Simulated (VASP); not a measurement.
# As in VASP: single point with PBE

Aim: the single point of As with PBE.

Program: VASP 6.6.1. These are calculated values, not measurements. Logs are shortened: lines on timing, memory, paths and dates and some standing lists are left out, and cuts for length are marked.

### Step 1. The cell of the first run

The cell holds a sheet with vacuum, 2 atoms: a = 3.605 Å, b = 3.605 Å, c = 26.600 Å, α = 90.00°, β = 90.00°, γ = 120.00°.

### Step 2. Single point, PBE

Input file INCAR:

```
SYSTEM = As
PREC = Accurate
ENCUT = 400
EDIFF = 1E-6
ISMEAR = 0
SIGMA = 0.03
LREAL = .False.
LASPH = .True.
NELM = 120
ALGO = Normal
ISIF = 2
LWAVE = .False.
LCHARG = .False.
LDIPOL = .True.
IDIPOL = 3
DIPOL = 0.5 0.5 0.289
GGA = PE
NBANDS = 12
GGA_COMPAT = .False.
NELMDL = -8
```

Input file KPOINTS:

```
Automatic mesh
0
Gamma
  12 12 1
  0 0 0
```

Input file POSCAR:

```
As
1.0
    3.6048451360      0.0000000000      0.0000000000
   -1.8024225680      3.1218874645      0.0000000000
    0.0000000000      0.0000000000     26.6000000028
As
2
Direct
    0.3333333333      0.6666666667      0.2633235158
    0.6666666667      0.3333333333      0.3156238525
```

Potentials or basis: VASP PAW PBE potentials, release 64 (As).

On the command line:

```sh
$ cat potpaw_PBE.64/As/POTCAR > POTCAR
$ mpirun -np 1 vasp_std > vasp.out
```

OUTCAR:

```text
SYSTEM = As
   PREC = Accurate
   ENCUT = 400
   EDIFF = 1E-6
   ISMEAR = 0
   LREAL = .False.
   LASPH = .True.
   NELM = 120
   ISIF = 2
   GGA = PE
   NELMDL = -8

 ion  position               nearest neighbor table
   1  0.333  0.667  0.263-   2 2.50   2 2.50   2 2.50
   2  0.667  0.333  0.316-   1 2.50   1 2.50   1 2.50

  LATTYP: Found a hexagonal cell.
 ALAT       =     3.6048451360
 C/A-ratio  =     7.3789577636

  Lattice vectors:

 A1 = (   3.6048451360,   0.0000000000,   0.0000000000)
 A2 = (  -1.8024225680,   3.1218874645,   0.0000000000)
 A3 = (   0.0000000000,   0.0000000000,  26.6000000028)

Analysis of symmetry for initial positions (statically):
=====================================================================
 Subroutine PRICEL returns:
 Original cell was already a primitive cell.

 Routine SETGRP: Setting up the symmetry group for a
 hexagonal supercell.

 Subroutine GETGRP returns: Found 12 space group operations
 (whereof  6 operations were pure point group operations)
 out of a pool of 24 trial point group operations.

The static configuration has the point symmetry C_3v.
 The point group associated with its full space group is D_3d.

Analysis of symmetry for dynamics (positions and initial velocities):
=====================================================================
 Subroutine PRICEL returns:
 Original cell was already a primitive cell.

 Routine SETGRP: Setting up the symmetry group for a
 hexagonal supercell.

 Subroutine GETGRP returns: Found 12 space group operations
 (whereof  6 operations were pure point group operations)
 out of a pool of 24 trial point group operations.

The dynamic configuration has the point symmetry C_3v.
 The point group associated with its full space group is D_3d.

 Subroutine INISYM returns: Found 12 space group operations
 (whereof  6 operations are pure point group operations),
 and found     1 'primitive' translations

----------------------------------------------------------------------------------------

                                     Primitive cell

  volume of cell :     299.3543

  direct lattice vectors                    reciprocal lattice vectors
     3.604845136  0.000000000  0.000000000     0.277404427  0.160159521  0.000000000
    -1.802422568  3.121887464  0.000000000     0.000000000  0.320319041  0.000000000
     0.000000000  0.000000000 26.600000003     0.000000000  0.000000000  0.037593985

  length of vectors
     3.604845136  3.604845136 26.600000003     0.320319041  0.320319041  0.037593985

  position of ions in fractional coordinates (direct lattice)
     0.333333333  0.666666667  0.263323516
     0.666666667  0.333333333  0.315623853

  ion indices of the primitive-cell ions
   primitive index   ion index
                 1           1
                 2           2

----------------------------------------------------------------------------------------

 KPOINTS: Automatic mesh

Automatic generation of k-mesh.
 Grid dimensions read from file:
 generate k-points for:   12   12    1

 Generating k-lattice:

  Cartesian coordinates                     Fractional coordinates (reciprocal lattice)
     0.023117036  0.013346627  0.000000000     0.083333333  0.000000000  0.000000000
     0.000000000  0.026693253  0.000000000     0.000000000  0.083333333  0.000000000
     0.000000000  0.000000000  0.037593985     0.000000000  0.000000000  1.000000000

  Length of vectors
     0.026693253  0.026693253  0.037593985

  Shift w.r.t. Gamma in fractional coordinates (k-lattice)
     0.000000000  0.000000000  0.000000000

 Subroutine IBZKPT returns following result:
 ===========================================

 Found     19 irreducible k-points:

 Following reciprocal coordinates:
            Coordinates               Weight
  0.000000  0.000000  0.000000      1.000000
  0.083333 -0.000000  0.000000      6.000000
  0.166667 -0.000000  0.000000      6.000000
  0.250000  0.000000  0.000000      6.000000
  0.333333 -0.000000  0.000000      6.000000
  0.416667 -0.000000  0.000000      6.000000
[... 11 lines left out ...]
  0.333333  0.250000  0.000000     12.000000
  0.333333  0.333333  0.000000      2.000000
   k-points           NKPTS =     19   k-points in BZ     NKDIM =     19   number of bands    NBANDS=     12
   number of dos      NEDOS =    301   number of ions     NIONS =      2
   total plane-waves  NPLWV = 103680
   dimension x,y,z NGX =    24 NGY =   24 NGZ =  180
   dimension x,y,z NGXF=    48 NGYF=   48 NGZF=  360
   ions per type =               2
   NGX,Y,Z   is equivalent  to a cutoff of  11.07, 11.07, 11.25 a.u.
   NGXF,Y,Z  is equivalent  to a cutoff of  22.14, 22.14, 22.50 a.u.
 SYSTEM =  As
   PREC   = accura    normal or accurate (medium, high low for compatibility)
   ISTART =      0    job   : 0-new  1-cont  2-samecut
   ICHARG =      2    charge: 1-file 2-atom 10-const
   ISPIN  =      1    spin polarized calculation?
   LNONCOLLINEAR =      F non collinear calculations
   LSORBIT =      F    spin-orbit coupling
   LASPH  =      T    aspherical Exc in radial PAW
   ENCUT  =  400.0 eV  29.40 Ry    5.42 a.u.   5.88  5.88 43.38*2*pi/ulx,y,z
   NELM   =    120;   NELMIN=  2; NELMDL= -8     # of ELM steps
   EDIFF  = 0.1E-05   stopping-criterion for ELM
   LREAL  =      F    real-space projection
   EDIFFG = 0.1E-04   stopping-criterion for IOM
   NSW    =      0    number of steps for IOM
   IBRION =     -1    ionic relax: 0-MD 1-quasi-New 2-CG
   NFREE  =      0    steps in history (QN), initial steepest desc. (CG)
   ISIF   =      2    stress and relaxation
   ISYM   =      2    0-nonsym 1-usesym 2-fastsym
   POTIM  = 0.5000    time-step for ionic-motion
   TEBEG  =    0.0;   TEEND  =   0.0 temperature during run
   PSTRESS=    0.0 pullay stress
   NELECT =      10.0000    total number of electrons
   NUPDOWN=      -1.0000    fix difference up-down
   EMIN   =  10.00;   EMAX   =-10.00  energy-range for DOS
   EFERMI =   0.00;   METHOD = LEGACY
   ISMEAR =     0;   SIGMA  =   0.03  broadening in eV -4-tet -1-fermi 0-gaus
   EFERMI_NEDOS =   21; number of points for ismear=-14 and -15
   IALGO  =     38    algorithm
   IMIX   =      4    mixing-type and parameters
     AMIX     =   0.40;   BMIX     =  1.00
     AMIX_MAG =   1.60;   BMIX_MAG =  1.00
  volume/ion in A,a.u.               =     149.68      1010.07
  Fermi-wavevector in a.u.,A,eV,Ry     =   0.527246  0.996350  3.782256  0.277988
  Thomas-Fermi vector in A             =   1.548319
   LORBIT       =      0    0 simple, 1 ext, 2 COOP (PROOUT), +10 PAW based schemes
   GGA     = PE    functional components
   LHFCALC =     F    Hartree Fock is set to
   AEXX    =    0.0000 exact exchange contribution
   IVDW    =     0    specifies the selected vdW correction
   LEPSILON=     F    determine dielectric tensor
   LRPA    =     F    only Hartree local field effects (RPA)
 non-spin polarized calculation
 Gauss-broadening in eV      SIGMA  =   0.03
  energy-cutoff  :      400.00
  volume of cell :      299.35
 maximum number of plane-waves:      5474
 NGX is ok and might be reduce to    24

 number of electron      10.0000000 magnetization

 dipolmoment           0.000000      0.000000     -0.000004 electrons x Angstroem

 number of electron       9.9999997 magnetization

 dipolmoment           0.000000      0.000000      0.000002 electrons x Angstroem

 Free energy of the ion-electron system (eV)
  ---------------------------------------------------
  ext. energy  EPLUGINS =         0.00000000
  ---------------------------------------------------
  free energy    TOTEN  =        -9.33312274 eV

  energy without entropy =       -9.33312274  energy(sigma->0) =       -9.33312274

 E-fermi :  -3.8050     XC(G=0):  -1.9800

 val. band max:       -3.9746268014   @ k =   0.0000   0.0000   0.0000
 cond. band min:      -2.3395180707   @ k =   0.3333  -0.0000   0.0000
 fundamental gap:      1.6351087307
 Fermi energy:        -3.8050121411

 k-point     1 :       0.0000    0.0000    0.0000
  band No.  band energies     occupation
      1     -17.4416      2.00000
      2     -11.1113      2.00000
      3      -4.4908      2.00000
      4      -3.9746      2.00000
      5      -3.9746      2.00000
      6      -2.0277      0.00000
      7      -0.4625      0.00000
      8      -0.4625      0.00000
      9       0.8994      0.00000
     10       1.1464      0.00000
     11       1.5559      0.00000
     12       1.8449      0.00000

 k-point     2 :       0.0833   -0.0000    0.0000
  band No.  band energies     occupation
      1     -17.3495      2.00000
      2     -11.0995      2.00000
      3      -4.8659      2.00000
      4      -4.4465      2.00000
      5      -4.1805      2.00000
      6      -1.4026      0.00000
      7      -0.5730      0.00000
      8      -0.2510      0.00000
      9       1.0293      0.00000
     10       1.2568      0.00000
     11       1.6631      0.00000
     12       1.9546      0.00000

 k-point     3 :       0.1667   -0.0000    0.0000
  band No.  band energies     occupation
      1     -17.0758      2.00000
      2     -11.1125      2.00000
      3      -6.1792      2.00000
      4      -4.6374      2.00000
      5      -4.3522      2.00000
      6      -1.7051      0.00000
      7       0.1132      0.00000
      8       0.1665      0.00000
      9       1.3597      0.00000
     10       1.5920      0.00000
     11       1.9795      0.00000
     12       2.2743      0.00000
[... 211 lines left out ...]
 k-point    18 :       0.3333    0.2500    0.0000
  band No.  band energies     occupation
      1     -14.5271      2.00000
      2     -13.3057      2.00000
      3      -8.0965      2.00000
      4      -6.4042      2.00000
      5      -5.4952      2.00000
      6      -1.6917      0.00000
      7       0.1491      0.00000
      8       0.7178      0.00000
      9       3.7736      0.00000
     10       4.3969      0.00000
     11       4.6090      0.00000
     12       5.0798      0.00000

 k-point    19 :       0.3333    0.3333    0.0000
  band No.  band energies     occupation
      1     -13.9012      2.00000
      2     -13.9012      2.00000
      3      -8.3264      2.00000
      4      -5.9311      2.00000
      5      -5.9311      2.00000
      6      -1.9348      0.00000
      7       0.6249      0.00000
      8       0.6249      0.00000
      9       4.1238      0.00000
     10       4.9427      0.00000
     11       4.9427      0.00000
     12       5.7318      0.00000

------------------------ aborting loop because EDIFF is reached ----------------------------------------

 vacuum level on the upper side and lower side of the slab       (xc-potential included)        -0.007        -0.007

  FORCE on cell =-STRESS in cart. coord.  units (eV):
  Direction    XX          YY          ZZ          XY          YZ          ZX
  --------------------------------------------------------------------------------------
  -------------------------------------------------------------------------------------
  Total        0.0745537      0.0745537      0.1120003      0.0000000      0.0000000      0.0000000
  in kB        0.3990195      0.3990195      0.5994379      0.0000000      0.0000000      0.0000000
  external PRESSURE =       0.4658256 kB  Pullay stress =       0.0000000 kB

 VOLUME and BASIS-vectors are now :
 -----------------------------------------------------------------------------
  energy-cutoff  :      400.00
  volume of cell :      299.35
      direct lattice vectors                 reciprocal lattice vectors
     3.604845136  0.000000000  0.000000000     0.277404427  0.160159521  0.000000000
    -1.802422568  3.121887464  0.000000000     0.000000000  0.320319041  0.000000000
     0.000000000  0.000000000 26.600000003     0.000000000  0.000000000  0.037593985

 POSITION                                       TOTAL-FORCE (eV/Angst)
 -----------------------------------------------------------------------------------
     -0.00000      2.08126      7.00441        -0.000000      0.000000     -0.085256
      1.80242      1.04063      8.39559         0.000000      0.000000      0.085256
 -----------------------------------------------------------------------------------
    total drift:                                0.000000     -0.000000      0.000005

  FREE ENERGIE OF THE ION-ELECTRON SYSTEM (eV)
  ---------------------------------------------------
  free  energy   TOTEN  =        -9.3331227384 eV

  energy  without entropy=       -9.3331227384  energy(sigma->0) =       -9.33312274

 vacuum level on the upper side and lower side of the slab         1.407         1.407
```

Wall time 77 s (1 thread of Intel Xeon 8481C, shared host); peak memory 0.3 GiB.

Results:

| Property | Result |
| --- | --- |
| Free energy | -9.3331 eV |
| Largest force | 0.085 eV/Å |
| Band gap on the k mesh | 1.64 eV (least direct gap 1.95 eV) |

Forces on the atoms (eV/Å):
```
As   0.000  0.000 -0.085
As   0.000  0.000  0.085
```

Levels at points of the mesh, in eV from the valence-band top:
```
           k point  band 3  band 4  band 5  band 6  band 7  band 8
(0.00, 0.00, 0.00)   -0.52    0.00    0.00    1.95    3.51    3.51
(0.50, 0.00, 0.00)   -3.38   -1.87   -1.54    1.98    3.18    4.55
```
